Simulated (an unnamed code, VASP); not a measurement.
# GeSb4Te7: VASP beside the unnamed code

```xyz
12
Lattice="4.1695 0.0000 0.0000 -2.0848 3.6109 0.0000 0.0000 0.0000 22.9003" Properties=species:S:1:pos:R:3 pbc="T T T"
Ge    0.0000    0.0000   11.4501
Sb    2.0848    1.2036   20.9504
Sb    0.0000    2.4073    7.8518
Sb    0.0000    2.4073    1.9499
Sb    2.0848    1.2036   15.0485
Te    0.0000    2.4073   19.2192
Te    2.0848    1.2036    3.6811
Te    0.0000    0.0000   16.7752
Te    2.0848    1.2036    9.8174
Te    0.0000    2.4073   13.0828
Te    0.0000    0.0000    0.0000
Te    0.0000    0.0000    6.1250
```

Change from the starting cell: equal strain along all axes, cell held, atoms relaxed: -2.0 %.

Alike in both runs: functional PBEsol; k mesh 12 × 12 × 2; occupations gaussian, width 0.1 eV; no spin polarisation.

The unnamed code relaxed the structure, and its values are those at the end. VASP's run is a single point on that final structure, the one shown.

|  | VASP | unnamed code |
| --- | --- | --- |
| version | VASP 6.6.1 | unnamed code |
| potentials or method | VASP PAW PBE potentials, release 64 (Ge_d, Sb, Te) | scalar-relativistic, plane waves, PAW |
| plane-wave cutoff (eV) | 520 | 420 |
| valence electrons in the cell | 76 | 186 |

```csv
,VASP,unnamed code,unnamed code less VASP
gap on the k mesh at the Fermi level (eV),none,none,-
pressure (GPa),3.1,3.0,-0.12
rms of the force components (eV/Å),0.017,0.000,-0.0171
```

VASP's potentials were made for PBE, not for PBEsol. A gap of «none» marks a metal or a gap that the smearing closes. VASP's potentials hold 76 valence electrons a cell and the unnamed code's 186, so a difference there can come from the potentials and not from the codes. The unnamed code's warnings: stress scf threshold loose.

Spin-orbit coupling is off throughout.

Time and hardware:

|  | VASP | unnamed code |
| --- | --- | --- |
| wall time | not given | 147 s |
| run on | 1 core | 2 threads |
| processor | virtual AMD Turin | Intel Xeon Platinum 8488C (Sapphire Rapids) |
| launch command | `mpirun -np 1 vasp_std > vasp.out` | `dft run input.yaml --threads 2 --pin off --max-ram 5120MiB --backend cpu --events-out ev --progress --plain --runs-dir out` |

Each run was timed once on a shared host, so it is rough. The unnamed code's time covers its whole relaxation, of 5 steps. The unnamed code was a development build.
